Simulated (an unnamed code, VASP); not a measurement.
**MgSe2 in VASP and in the unnamed code**

```
Mg Se
1.0
     6.47488    0.00000    0.00000
     0.00000    6.47488    0.00000
     0.00000    0.00000    6.47488
Mg Se
4 8
Direct
  0.50000 0.50000 0.00000
  0.50000 0.00000 0.50000
  0.00000 0.50000 0.50000
  0.00000 0.00000 0.00000
  0.10604 0.89396 0.39396
  0.89396 0.39396 0.10604
  0.39396 0.10604 0.89396
  0.60604 0.60604 0.60604
  0.89396 0.10604 0.60604
  0.10604 0.60604 0.89396
  0.60604 0.89396 0.10604
  0.39396 0.39396 0.39396
```

Alike in both runs: task single point; functional r2SCAN; k mesh 4 × 4 × 4; occupations gaussian, width 0.02 eV; no spin polarisation.

```csv
,VASP,unnamed code
version,VASP 6.6.1,unnamed code
potentials or method,"VASP PAW PBE potentials, release 64 (Mg, Se)","scalar-relativistic, plane waves, PAW"
plane-wave cutoff (eV),660,500
valence electrons in the cell,56,168
```

VASP gave:

| Property | Result |
| --- | --- |
| gap on the k mesh at the Fermi level (eV) | 2.07 |
| least direct gap on the mesh (eV) | 2.18 |
| pressure (GPa) | -0.3 |
| rms of the force components (eV/Å) | 0.001 |

Problem. Estimate the unnamed code's values.

Solution. gap on the k mesh at the Fermi level (eV): 2.08; least direct gap on the mesh (eV): 2.18; pressure (GPa): -0.1; rms of the force components (eV/Å): 0.004.

VASP's potentials were made for PBE, not for r2SCAN. Atom by atom the forces differ by 0.005 eV/Å (rms over components). The functional is the same, so the differences come from potentials, cutoffs and numerics. VASP's potentials hold 56 valence electrons a cell and the unnamed code's 168, so a difference there can come from the potentials and not from the codes.

Run times:

|  | VASP | unnamed code |
| --- | --- | --- |
| wall time | not given | 131 s |
| run on | 1 core | 2 threads |
| processor | virtual AMD Turin | Arm Neoverse V1 |
| launch command | `mpirun -np 1 vasp_std > vasp.out` | `dft run input.yaml --threads 2 --pin off --max-ram 5120MiB --backend cpu --events-out ev --progress --plain --runs-dir out` |

Each time is that of a single run on a shared host, so it is rough. A run may also have computed things that aren't shown. The unnamed code was a development build. These times show the scale of the cost.
